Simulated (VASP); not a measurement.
Crystal: CuO.

```
Cu O
1.0
     2.34185   -1.71130    0.00000
     2.34185    1.71130    0.00000
    -0.85003    0.00000    5.05787
Cu O
2 2
Direct
  0.50000 0.00000 0.50000
  0.00000 0.50000 0.00000
  0.41840 0.58160 0.75000
  0.58160 0.41840 0.25000
```

Base run:

| Property | Result |
| --- | --- |
| Program | VASP 6.6.1 |
| Functional | PBEsol |
| Potentials or basis | VASP PAW PBE potentials, release 64 (Cu, O) |
| Cutoff | 520 eV |
| k mesh | 10 × 10 × 5 |
| Occupations | fermi-dirac, width 0.05 eV |
| Spin | no spin polarisation |
| Hubbard terms | Cu d U = 8.0 eV |

Its results: band gap on the k mesh zero (bands 17 and 18 overlap by 0.68 eV); pressure -8.6 GPa; largest force 0.282 eV/Å.

Question: The run is repeated on the same cell with these changes: hubbard terms from Cu d U = 8.0 eV to Cu d U = 6.0 eV. What comes out?

Answer: Band gap on the k mesh zero (bands 17 and 18 overlap by 0.66 eV); pressure -6.8 GPa; largest force 0.284 eV/Å.

Caveats: the PAW data sets were made with another functional, which shifts forces and pressure a little; U without spin polarisation on a metal has little footing; the stress differs along the axes, from -11 to -6 GPa (at least some runs); the cell stands under tension (at least some runs).

Cost: of two timed runs behind this (PBEsol+U single point; inputs of 4 atoms), the shorter took 53 s of wall time and the longer 56 s, on one MPI rank of AMD EPYC 9R45 (Zen 5). Launch command: `mpirun -np 1 vasp_std > vasp.out`. The hosts were shared with other jobs, which can slow a run.
